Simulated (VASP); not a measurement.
# Ca8O in VASP: relaxation of the atoms with PBE

Aim: the relaxation of the atoms of Ca8O with PBE.

Everything below comes from runs of VASP 6.6.1. Logs are shortened: lines on timing, memory, paths and dates and some standing lists are left out, and cuts for length are marked.

### Step 1. The cell of the first run

The cell holds a slab with vacuum, 9 atoms: a = 7.813 Å, b = 7.813 Å, c = 18.109 Å, α = 90.00°, β = 90.00°, γ = 90.00°.

### Step 2. Relaxation of the atoms, PBE

File INCAR:

```
SYSTEM = Ca8O
PREC = Accurate ; ENCUT = 520
EDIFF = 1E-6 ; ISMEAR = 0
SIGMA = 0.1 ; LREAL = .FALSE.
LASPH = .TRUE. ; NELM = 80
ALGO = Normal ; ISIF = 2
LWAVE = .FALSE. ; LCHARG = .FALSE.
LDIPOL = .TRUE. ; IDIPOL = 3
DIPOL = 0.5 0.5 0.309 ; GGA = PE
IBRION = 2 ; NSW = 36
EDIFFG = -0.025 ; KPAR = 4
```

File KPOINTS:

```
Automatic mesh
0
G
  4 4 1
  0 0 0
```

File POSCAR:

```
Ca8O
1.0
    7.8132359319      0.0000000000      0.0000000000
    0.0000000000      7.8132359319      0.0000000000
    0.0000000000      0.0000000000     18.1093934181
Ca O
8 1
Selective dynamics
Direct
    0.2500000000      0.2500000000      0.2208798444  F F F
    0.2500000000      0.7500000000      0.2208798444  F F F
    0.7500000000      0.2500000000      0.2208798444  F F F
    0.7500000000      0.7500000000      0.2208798444  F F F
    0.0000000000      0.0000000000      0.3649704474  F F F
    0.0000000000      0.5000000000      0.3649704474  F F F
    0.5000000000      0.0000000000      0.3649704474  F F F
    0.5000000000      0.5000000000      0.3649704474  F F F
    0.0625000000      0.1875000000      0.4411739937  F F T
```

Potentials or basis: VASP PAW PBE potentials, release 64 (Ca_sv, O).

Run with:

```console
$ cat potpaw_PBE.64/Ca_sv/POTCAR potpaw_PBE.64/O/POTCAR > POTCAR
$ mpirun -np 4 vasp_std > vasp.out
```

OUTCAR:

```text
SYSTEM = Ca8O
   PREC = Accurate
   ENCUT = 520
   EDIFF = 1E-6
   ISMEAR = 0
   LREAL = .FALSE.
   LASPH = .TRUE.
   NELM = 80
   ISIF = 2
   GGA = PE
   IBRION = 2
   NSW = 36
   EDIFFG = -0.025

 ion  position               nearest neighbor table
   1  0.250  0.250  0.221-
   2  0.250  0.750  0.221-
   3  0.750  0.250  0.221-
   4  0.750  0.750  0.221-
   5  0.000  0.000  0.365-   9 2.07
   6  0.000  0.500  0.365-
   7  0.500  0.000  0.365-
   8  0.500  0.500  0.365-
   9  0.062  0.188  0.441-   5 2.07

  LATTYP: Found a simple tetragonal cell.
 ALAT       =     7.8132359319
 C/A-ratio  =     2.3177840239

  Lattice vectors:

 A1 = (   7.8132359319,   0.0000000000,   0.0000000000)
 A2 = (   0.0000000000,   7.8132359319,   0.0000000000)
 A3 = (   0.0000000000,   0.0000000000,  18.1093934181)

Analysis of symmetry for initial positions (statically):
=====================================================================
 Subroutine PRICEL returns:
 Original cell was already a primitive cell.

 Routine SETGRP: Setting up the symmetry group for a
 simple tetragonal supercell.

 Subroutine GETGRP returns: Found  1 space group operations
 (whereof  1 operations were pure point group operations)
 out of a pool of 16 trial point group operations.

The static configuration has the point symmetry C_1 .

Analysis of symmetry for dynamics (positions and initial velocities):
=====================================================================
 Subroutine PRICEL returns:
 Original cell was already a primitive cell.

 Routine SETGRP: Setting up the symmetry group for a
 simple tetragonal supercell.

 Subroutine GETGRP returns: Found  1 space group operations
 (whereof  1 operations were pure point group operations)
 out of a pool of 16 trial point group operations.

The dynamic configuration has the point symmetry C_1 .

Analysis of constrained symmetry for selective dynamics:
=====================================================================
 Subroutine PRICEL returns:
 Original cell was already a primitive cell.

 Routine SETGRP: Setting up the symmetry group for a
 simple tetragonal supercell.

 Subroutine GETGRP returns: Found  1 space group operations
 (whereof  1 operations were pure point group operations)
 out of a pool of 16 trial point group operations.

The constrained configuration has the point symmetry C_1 .

 Subroutine INISYM returns: Found  1 space group operations
 (whereof  1 operations are pure point group operations),
 and found     1 'primitive' translations

----------------------------------------------------------------------------------------

                                     Primitive cell

  volume of cell :    1105.5179

  direct lattice vectors                    reciprocal lattice vectors
     7.813235932  0.000000000  0.000000000     0.127987944  0.000000000  0.000000000
     0.000000000  7.813235932  0.000000000     0.000000000  0.127987944  0.000000000
     0.000000000  0.000000000 18.109393418     0.000000000  0.000000000  0.055219961

  length of vectors
     7.813235932  7.813235932 18.109393418     0.127987944  0.127987944  0.055219961

  position of ions in fractional coordinates (direct lattice)
     0.250000000  0.250000000  0.220879844
     0.250000000  0.750000000  0.220879844
     0.750000000  0.250000000  0.220879844
     0.750000000  0.750000000  0.220879844
     0.000000000  0.000000000  0.364970447
     0.000000000  0.500000000  0.364970447
     0.500000000  0.000000000  0.364970447
     0.500000000  0.500000000  0.364970447
     0.062500000  0.187500000  0.441173994

  ion indices of the primitive-cell ions
   primitive index   ion index
                 1           1
                 2           2
                 3           3
                 4           4
                 5           5
                 6           6
                 7           7
                 8           8
                 9           9

----------------------------------------------------------------------------------------

 KPOINTS: Automatic mesh

Automatic generation of k-mesh.
 Grid dimensions read from file:
 generate k-points for:    4    4    1

 Generating k-lattice:

  Cartesian coordinates                     Fractional coordinates (reciprocal lattice)
     0.031996986  0.000000000  0.000000000     0.250000000  0.000000000  0.000000000
     0.000000000  0.031996986  0.000000000     0.000000000  0.250000000  0.000000000
     0.000000000  0.000000000  0.055219961     0.000000000  0.000000000  1.000000000

  Length of vectors
     0.031996986  0.031996986  0.055219961

  Shift w.r.t. Gamma in fractional coordinates (k-lattice)
     0.000000000  0.000000000  0.000000000

 Subroutine IBZKPT returns following result:
 ===========================================

 Found     10 irreducible k-points:

 Following reciprocal coordinates:
            Coordinates               Weight
  0.000000  0.000000  0.000000      1.000000
  0.250000  0.000000  0.000000      2.000000
  0.000000  0.250000  0.000000      2.000000
  0.500000  0.000000  0.000000      1.000000
  0.000000  0.500000  0.000000      1.000000
  0.250000  0.250000  0.000000      2.000000
 -0.250000  0.250000  0.000000      2.000000
  0.500000  0.250000  0.000000      2.000000
 -0.250000  0.500000  0.000000      2.000000
  0.500000  0.500000  0.000000      1.000000
   k-points           NKPTS =     10   k-points in BZ     NKDIM =     10   number of bands    NBANDS=     51
   number of dos      NEDOS =    301   number of ions     NIONS =      9
   total plane-waves  NPLWV = 504000
   dimension x,y,z NGX =    60 NGY =   60 NGZ =  140
   dimension x,y,z NGXF=   120 NGYF=  120 NGZF=  280
   ions per type =               8   1
   NGX,Y,Z   is equivalent  to a cutoff of  12.77, 12.77, 12.85 a.u.
   NGXF,Y,Z  is equivalent  to a cutoff of  25.53, 25.53, 25.70 a.u.
 SYSTEM =  Ca8O
   PREC   = accura    normal or accurate (medium, high low for compatibility)
   ISTART =      0    job   : 0-new  1-cont  2-samecut
   ICHARG =      2    charge: 1-file 2-atom 10-const
   ISPIN  =      1    spin polarized calculation?
   LNONCOLLINEAR =      F non collinear calculations
   LSORBIT =      F    spin-orbit coupling
   LASPH  =      T    aspherical Exc in radial PAW
   ENCUT  =  520.0 eV  38.22 Ry    6.18 a.u.  14.53 14.53 33.67*2*pi/ulx,y,z
   NELM   =     80;   NELMIN=  2; NELMDL= -5     # of ELM steps
   EDIFF  = 0.1E-05   stopping-criterion for ELM
   LREAL  =      F    real-space projection
   EDIFFG = -.3E-01   stopping-criterion for IOM
   NSW    =     36    number of steps for IOM
   IBRION =      2    ionic relax: 0-MD 1-quasi-New 2-CG
   NFREE  =      1    steps in history (QN), initial steepest desc. (CG)
   ISIF   =      2    stress and relaxation
   ISYM   =      2    0-nonsym 1-usesym 2-fastsym
   POTIM  = 0.5000    time-step for ionic-motion
   TEBEG  =    0.0;   TEEND  =   0.0 temperature during run
   PSTRESS=    0.0 pullay stress
   NELECT =      86.0000    total number of electrons
   NUPDOWN=      -1.0000    fix difference up-down
   EMIN   =  10.00;   EMAX   =-10.00  energy-range for DOS
   EFERMI =   0.00;   METHOD = LEGACY
   ISMEAR =     0;   SIGMA  =   0.10  broadening in eV -4-tet -1-fermi 0-gaus
   EFERMI_NEDOS =   21; number of points for ismear=-14 and -15
   IALGO  =     38    algorithm
   IMIX   =      4    mixing-type and parameters
     AMIX     =   0.40;   BMIX     =  1.00
     AMIX_MAG =   1.60;   BMIX_MAG =  1.00
  volume/ion in A,a.u.               =     122.84       828.93
  Fermi-wavevector in a.u.,A,eV,Ry     =   0.698853  1.320640  6.645021  0.488395
  Thomas-Fermi vector in A             =   1.782571
   LORBIT       =      0    0 simple, 1 ext, 2 COOP (PROOUT), +10 PAW based schemes
   GGA     = PE    functional components
   LHFCALC =     F    Hartree Fock is set to
   AEXX    =    0.0000 exact exchange contribution
   IVDW    =     0    specifies the selected vdW correction
   LEPSILON=     F    determine dielectric tensor
   LRPA    =     F    only Hartree local field effects (RPA)
 conjugate gradient relaxation of ions
 non-spin polarized calculation
 Gauss-broadening in eV      SIGMA  =   0.10
  energy-cutoff  :      520.00
  volume of cell :     1105.52
 maximum number of plane-waves:     29798
 NGX is ok and might be reduce to    60

--------------------------------------- Ionic step        1  -------------------------------------------

 number of electron      86.0000019 magnetization

 Free energy of the ion-electron system (eV)
  ---------------------------------------------------
  ext. energy  EPLUGINS =         0.00000000
  ---------------------------------------------------
  free energy    TOTEN  =       -19.55065165 eV

  energy without entropy =      -19.51206815  energy(sigma->0) =      -19.53135990

------------------------ aborting loop because EDIFF is reached ----------------------------------------

  FORCE on cell =-STRESS in cart. coord.  units (eV):
  Direction    XX          YY          ZZ          XY          YZ          ZX
  --------------------------------------------------------------------------------------
  -------------------------------------------------------------------------------------
  Total       -2.3816536     -5.2220210     -1.1827796      0.5127472      1.1182936      0.0134004
  in kB       -3.4516233     -7.5680399     -1.7141492      0.7431014      1.6206926      0.0194207
  external PRESSURE =      -4.2446041 kB  Pullay stress =       0.0000000 kB
[... 73 lines left out ...]
--------------------------------------- Ionic step        3  -------------------------------------------

 number of electron      86.0000024 magnetization

 dipolmoment           0.000000      0.000000      0.206372 electrons x Angstroem

 Free energy of the ion-electron system (eV)
  ---------------------------------------------------
  ext. energy  EPLUGINS =         0.00000000
  ---------------------------------------------------
  free energy    TOTEN  =       -19.80324386 eV

  energy without entropy =      -19.76397664  energy(sigma->0) =      -19.78361025

 E-fermi :  -1.4153     XC(G=0):  -3.2626

 val. band max:       -1.4335137733   @ k =   0.2500   0.0000   0.0000
 cond. band min:      -1.3307719860   @ k =  -0.2500   0.2500   0.0000
 fundamental gap:      0.1027417874
 Fermi energy:        -1.4153350430

 k-point     1 :       0.0000    0.0000    0.0000
  band No.  band energies     occupation
      1     -44.0153      2.00000
      2     -43.9711      2.00000
      3     -43.9560      2.00000
      4     -43.9094      2.00000
      5     -43.8743      2.00000
      6     -43.8598      2.00000
[... 529 lines left out ...]
     50      -0.5113      0.00000
     51      -0.4752      0.00000

------------------------ aborting loop because EDIFF is reached ----------------------------------------

 vacuum level on the upper side and lower side of the slab       (xc-potential included)         0.186        -0.472

  FORCE on cell =-STRESS in cart. coord.  units (eV):
  Direction    XX          YY          ZZ          XY          YZ          ZX
  --------------------------------------------------------------------------------------
  -------------------------------------------------------------------------------------
  Total       -1.8205527     -2.7003547      1.0444857      1.4920234      3.1089958      0.7538947
  in kB       -2.6384451     -3.9135026      1.5137260      2.1623224      4.5057276      1.0925857
  external PRESSURE =      -1.6794072 kB  Pullay stress =       0.0000000 kB
[... 24 lines left out ...]
  FREE ENERGIE OF THE ION-ELECTRON SYSTEM (eV)
  ---------------------------------------------------
  free  energy   TOTEN  =       -19.8032438555 eV

  energy  without entropy=      -19.7639766363  energy(sigma->0) =      -19.78361025

 reached required accuracy - stopping structural energy minimisation

 vacuum level on the upper side and lower side of the slab         1.878         1.202
```

Wall time 13 min (4 MPI ranks of Intel Xeon 6975P-C (Granite Rapids), shared host); peak memory 1.4 GiB.

Results:

```
Free energy               : -19.8032 eV
Energy gained by relaxing : 28.1 meV/atom
Ionic steps               : 3
Band gap on the k mesh    : zero (bands 43 and 44 overlap by 0.40 eV)
```

Step by step:
```tsv
step	energy change (eV)	largest force on free atoms (eV/Å)	pressure (GPa)
1	0.0000	1.6800	-0.42
2	-0.1199	1.2693	-0.36
3	-0.2526	0.0185	-0.17
```

Final structure:
```cif
data_structure
_symmetry_space_group_name_H-M 'P 1'
_symmetry_Int_Tables_number 1
_cell_length_a 7.8132
_cell_length_b 7.8132
_cell_length_c 18.1094
_cell_angle_alpha 90.000
_cell_angle_beta 90.000
_cell_angle_gamma 90.000
_cell_volume 1105.52
loop_
_atom_site_label
_atom_site_type_symbol
_atom_site_fract_x
_atom_site_fract_y
_atom_site_fract_z
_atom_site_occupancy
Ca1 Ca 0.25000 0.25000 0.22088 1
Ca2 Ca 0.25000 0.75000 0.22088 1
Ca3 Ca 0.75000 0.25000 0.22088 1
Ca4 Ca 0.75000 0.75000 0.22088 1
Ca5 Ca 0.00000 0.00000 0.36497 1
Ca6 Ca 0.00000 0.50000 0.36497 1
Ca7 Ca 0.50000 0.00000 0.36497 1
Ca8 Ca 0.50000 0.50000 0.36497 1
O1 O 0.06250 0.18750 0.42575 1
```

The gap in the log of VASP goes by the Fermi energy; the results here count the filled bands.